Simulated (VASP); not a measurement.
# TaS2 in VASP: further runs, part 2 of 2

VASP 6.6.1. The steps go on from the part before.

## Step 4: Single point, PBE+D3(BJ)

This run uses another cell than the first one.

INCAR

```
SYSTEM = TaS2
ALGO = Normal
DIPOL = 0.5 0.5 0.500
EDIFF = 1E-6
ENCUT = 400
GGA = PE
GGA_COMPAT = .False.
IDIPOL = 3
ISIF = 2
ISMEAR = 0
IVDW = 12
LASPH = .True.
LCHARG = .False.
LDIPOL = .True.
LREAL = .False.
LWAVE = .False.
NBANDS = 18
NELM = 120
NELMDL = -8
PREC = Accurate
SIGMA = 0.1
```

KPOINTS

```
k-points
0
Gamma
  15 15 1
  0 0 0
```

POSCAR

```
TaS2
1.0
    3.2100000000      0.0000000000      0.0000000000
   -1.6050000000      2.7799415461      0.0000000000
    0.0000000000      0.0000000000     32.1803051422
S Ta
2 1
Direct
    0.6666666667      0.3333333333      0.4495654254
    0.3333333333      0.6666666667      0.5504345746
    0.0000000000      0.0000000000      0.5000000000
```

Potentials or basis: VASP PAW PBE potentials, release 64 (S, Ta_pv).

Launch:

```
$ cat potpaw_PBE.64/S/POTCAR potpaw_PBE.64/Ta_pv/POTCAR > POTCAR
$ mpirun -np 1 vasp_std > vasp.out
```

OUTCAR:

```text
SYSTEM = TaS2
   EDIFF = 1E-6
   ENCUT = 400
   GGA = PE
   ISIF = 2
   ISMEAR = 0
   IVDW = 12
   LASPH = .True.
   LREAL = .False.
   NELM = 120
   NELMDL = -8
   PREC = Accurate
 IVDW          = 12

 ion  position               nearest neighbor table
   1  0.667  0.333  0.450-   3 2.46   3 2.46   3 2.46
   2  0.333  0.667  0.550-   3 2.46   3 2.46   3 2.46
   3  0.000  0.000  0.500-   1 2.46   2 2.46   2 2.46   1 2.46   1 2.46   2 2.46

  LATTYP: Found a hexagonal cell.
 ALAT       =     3.2100000000
[... 707 lines left out ...]

  FORCE on cell =-STRESS in cart. coord.  units (eV):
  Direction    XX          YY          ZZ          XY          YZ          ZX
  --------------------------------------------------------------------------------------
  -------------------------------------------------------------------------------------
  Total       2.73277     2.73277    -1.26240     0.00000     0.00000     0.00000
  in kB      15.24695    15.24695    -7.04331     0.00000     0.00000     0.00000
  external pressure =        7.82 kB  Pullay stress =        0.00 kB

 VOLUME and BASIS-vectors are now :
 -----------------------------------------------------------------------------
  energy-cutoff  :      400.00
  volume of cell :      287.16
      direct lattice vectors                 reciprocal lattice vectors
     3.210000000  0.000000000  0.000000000     0.311526480  0.179859897  0.000000000
    -1.605000000  2.779941546  0.000000000     0.000000000  0.359719794  0.000000000
     0.000000000  0.000000000 32.180305142     0.000000000  0.000000000  0.031074907

 POSITION                                       TOTAL-FORCE (eV/Angst)
 -----------------------------------------------------------------------------------
      1.60500      0.92665     14.46715         0.000000     -0.000000      0.380948
     -0.00000      1.85329     17.71315        -0.000000      0.000000     -0.380948
      0.00000      0.00000     16.09015        -0.000000      0.000000      0.000000
 -----------------------------------------------------------------------------------
    total drift:                               -0.000000     -0.000000      0.000000

  FREE ENERGIE OF THE ION-ELECTRON SYSTEM (eV)
  ---------------------------------------------------
  free  energy   TOTEN  =       -23.8576425059 eV

  energy  without entropy=      -23.8484235149  energy(sigma->0) =      -23.85303301

 vacuum level on the upper side and lower side of the slab         2.087         2.087
```

stdout:

```text
POSCAR found type information on POSCAR S Ta
 POSCAR found :  2 types and       3 ions
 scaLAPACK will be used
 LDA part: xc-table for (Slater+PW92), standard interpolation
 POSCAR, INCAR and KPOINTS ok, starting setup
 FFT: planning ... GRIDC
 FFT: planning ... GRID_SOFT
 FFT: planning ... GRID
 WAVECAR not read
 entering main loop
```

Run time: 2.2 min. Hardware: 1 thread of Intel Xeon 8481C, shared host; peak memory 0.38 GiB.

Results:

```
Free energy                : -23.8576 eV
Largest force              : 0.381 eV/Å
Band gap on the k mesh     : zero (an odd number of electrons rules out a gap without spin polarisation)
Dispersion energy per atom : -0.306 eV
```

Forces in eV/Å, atoms in the order of the input:
```
S    0.000  0.000  0.381
S    0.000  0.000 -0.381
Ta   0.000  0.000  0.000
```

Levels at points of the mesh, in eV from the Fermi level:
| k point | band 9 | band 10 | band 11 | band 12 | band 13 | band 14 |
| --- | --- | --- | --- | --- | --- | --- |
| (0.00, 0.00, 0.00) | -2.84 | -0.03 | -0.03 | -0.03 | 0.61 | 0.61 |

Caveat: spin-orbit coupling is left out, which moves the levels of the heavy elements; an odd number of electrons without spin polarisation forces a metal; a magnetic or distorted state may lie lower.

## Step 5: Single point, PBE+D3(BJ)

INCAR

```
SYSTEM = TaS2
PREC     = Accurate       ! precision mode
ENCUT    = 400            ! plane-wave cutoff, eV
EDIFF    = 1E-6           ! SCF threshold, eV
ISMEAR   = 0              ! smearing method
SIGMA    = 0.1            ! smearing width, eV
LREAL    = .False.        ! projectors in reciprocal space
LASPH    = .True.         ! aspherical terms in the spheres
NELM     = 120            ! most SCF steps
ALGO     = Normal         ! electronic algorithm
ISIF     = 2              ! what is computed and relaxed
LWAVE    = .False.        ! write WAVECAR
LCHARG   = .False.        ! write CHGCAR
LDIPOL   = .True.       
IDIPOL   = 3            
DIPOL    = 0.5 0.5 0.500
GGA      = PE             ! functional
IVDW     = 12             ! dispersion correction
NBANDS   = 18             ! bands
GGA_COMPAT= .False.      
NELMDL   = -8
```

KPOINTS

```
Automatic mesh
0
Gamma
  15 15 1
  0 0 0
```

POSCAR

```
TaS2
1.0
    3.2990000000      0.0000000000      0.0000000000
   -1.6495000000      2.8570178071      0.0000000000
    0.0000000000      0.0000000000     32.1803051422
S Ta
2 1
Direct
    0.6666666667      0.3333333333      0.4537294630
    0.3333333333      0.6666666667      0.5462705370
    0.0000000000      0.0000000000      0.5000000000
```

Launch:

```
$ cat potpaw_PBE.64/S/POTCAR potpaw_PBE.64/Ta_pv/POTCAR > POTCAR
$ mpirun -np 1 vasp_std > vasp.out
```

Wall time 2 min (1 thread of Intel Xeon 8481C, shared host); peak memory 0.39 GiB.

It converged, with:

```yaml
Free_energy: -23.8974 eV
Largest_force: 1.273 eV/Å
Band_gap_on_the_k_mesh: zero (an odd number of electrons rules out a gap without spin polarisation)
Dispersion_energy_per_atom: -0.297 eV
```

Forces in eV/Å, atoms in the order of the input:
```
S    0.000  0.000 -1.273
S    0.000  0.000  1.273
Ta   0.000  0.000  0.000
```

Levels at points of the mesh, in eV from the Fermi level:
| k point | band 9 | band 10 | band 11 | band 12 | band 13 | band 14 |
| --- | --- | --- | --- | --- | --- | --- |
| (0.00, 0.00, 0.00) | -2.71 | -0.69 | -0.69 | 0.09 | 0.09 | 0.46 |

Caveat: spin-orbit coupling is left out, which moves the levels of the heavy elements; an odd number of electrons without spin polarisation forces a metal; a magnetic or distorted state may lie lower.

## Step 6: Single point, PBE+D3(BJ)

This run uses another cell than the first one.

INCAR

```
PREC     = Accurate       # precision mode
ENCUT    = 400            # plane-wave cutoff, eV
EDIFF    = 1E-6           # SCF threshold, eV
ISMEAR   = 0              # smearing method
SIGMA    = 0.1            # smearing width, eV
LREAL    = False          # projectors in reciprocal space
LASPH    = True           # aspherical terms in the spheres
NELM     = 120            # most SCF steps
ALGO     = Normal         # electronic algorithm
ISIF     = 2              # what is computed and relaxed
LWAVE    = False          # write WAVECAR
LCHARG   = False          # write CHGCAR
LDIPOL   = True         
IDIPOL   = 3            
DIPOL    = 0.5 0.5 0.500
GGA      = PE             # functional
IVDW     = 12             # dispersion correction
NBANDS   = 18             # bands
GGA_COMPAT= False        
NELMDL   = -8
```

KPOINTS

```
Automatic mesh
0
Gamma
  15 15 1
```

POSCAR

```
TaS2
1.0
    3.4330000000      0.0000000000      0.0000000000
   -1.7165000000      2.9730652112      0.0000000000
    0.0000000000      0.0000000000     32.1803051422
S Ta
2 1
Direct
    0.6666666667      0.3333333333      0.4495654254
    0.3333333333      0.6666666667      0.5504345746
    0.0000000000      0.0000000000      0.5000000000
```

Potentials or basis: VASP PAW PBE potentials, release 64 (S, Ta_pv).

Launch:

```
$ cat potpaw_PBE.64/S/POTCAR potpaw_PBE.64/Ta_pv/POTCAR > POTCAR
$ mpirun -np 1 vasp_std > vasp.out
```

It took 3.5 min on 1 thread of Intel Xeon 8481C, shared host; peak memory 0.38 GiB.

It converged, with:

```yaml
Free_energy: -23.7538 eV
Largest_force: 1.608 eV/Å
Band_gap_on_the_k_mesh: zero (an odd number of electrons rules out a gap without spin polarisation)
Dispersion_energy_per_atom: -0.265 eV
```

Forces on the atoms (eV/Å):
```
S    0.000  0.000  1.608
S    0.000  0.000 -1.608
Ta   0.000  0.000  0.000
```

Levels at points of the mesh, in eV from the Fermi level:
| k point | band 8 | band 9 | band 10 | band 11 | band 12 | band 13 | band 14 | band 15 |
| --- | --- | --- | --- | --- | --- | --- | --- | --- |
| (0.00, 0.00, 0.00) | -3.27 | -2.50 | -0.64 | -0.64 | 0.25 | 0.25 | 0.26 | 3.52 |

Caveat: spin-orbit coupling is left out, which moves the levels of the heavy elements; an odd number of electrons without spin polarisation forces a metal; a magnetic or distorted state may lie lower.

## Step 7: Summary

```csv
cell,gap on the mesh (eV),largest force (eV/Å)
"a = 3.299, b = 3.299, c = 32.180 Å, angles 90.0, 90.0, 120.0°, 3 atoms, atomic positions A",none,0.55
"a = 3.344, b = 3.344, c = 32.180 Å, angles 90.0, 90.0, 120.0°, 3 atoms, atomic positions B",none,-
"a = 3.210, b = 3.210, c = 32.180 Å, angles 90.0, 90.0, 120.0°, 3 atoms, atomic positions C",none,0.38
"a = 3.299, b = 3.299, c = 32.180 Å, angles 90.0, 90.0, 120.0°, 3 atoms, atomic positions D",none,1.27
"a = 3.433, b = 3.433, c = 32.180 Å, angles 90.0, 90.0, 120.0°, 3 atoms, atomic positions C",none,1.61
```

Alike in all rows: task single point; level PBE+D3(BJ); potentials or basis VASP PAW PBE potentials, release 64 (S, Ta_pv); no spin polarisation; k mesh 15 × 15 × 1; cutoff (eV) 400; smearing gaussian 0.1 eV.

Caveats: spin-orbit coupling is left out, which moves the levels of the heavy elements; an odd number of electrons without spin polarisation forces a metal; a magnetic or distorted state may lie lower.

Absolute energies hang on the potentials; compare differences alone.
